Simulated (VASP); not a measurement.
## PbS2: single point with HSE06

The system is PbS2, a slab with vacuum.

```
Pb S
1.0
     3.70276    0.00000    0.00000
    -1.85138    3.20669    0.00000
     0.00000    0.00000   30.40083
Pb S
1 2
Direct
  0.33333 0.66667 0.29604
  0.66667 0.33333 0.35011
  0.66667 0.33333 0.24198
```

| Quantity | Value |
| --- | --- |
| Program | VASP 6.6.1 |
| Task | single point |
| Functional | HSE06 |
| Potentials or basis | VASP PAW PBE potentials, release 64 (Pb_d, S) |
| Cutoff | 520 eV |
| k mesh | 6 × 6 × 1 |
| Occupations | fermi-dirac, width 0.02 eV |
| Spin | no spin polarisation |

| Property | Result |
| --- | --- |
| Largest force | 0.011 eV/Å |
| Band gap on the k mesh | 0.80 eV (least direct gap 1.02 eV) |

Forces in eV/Å, atoms in the order of the input:
```
Pb   0.000  0.000  0.000
S    0.000  0.000 -0.011
S    0.000  0.000  0.011
```

Levels at points of the mesh, in eV from the valence-band top:
```csv
k point,band 10,band 11,band 12,band 13,band 14,band 15,band 16,band 17
"(0.00, 0.00, 0.00)",-0.67,-0.67,0.00,0.00,1.02,5.40,6.33,6.33
"(0.50, 0.00, 0.00)",-3.77,-2.21,-0.47,-0.28,0.80,4.04,5.95,6.91
```

Run time: 100 min on 1 thread of Oxide Virtual Turin-like Processor, with other jobs on the host, peak memory 0.63 GiB.

Caveat: the PAW data sets were made with another functional, which shifts forces and pressure a little; spin-orbit coupling is left out, which moves the levels of the heavy elements.
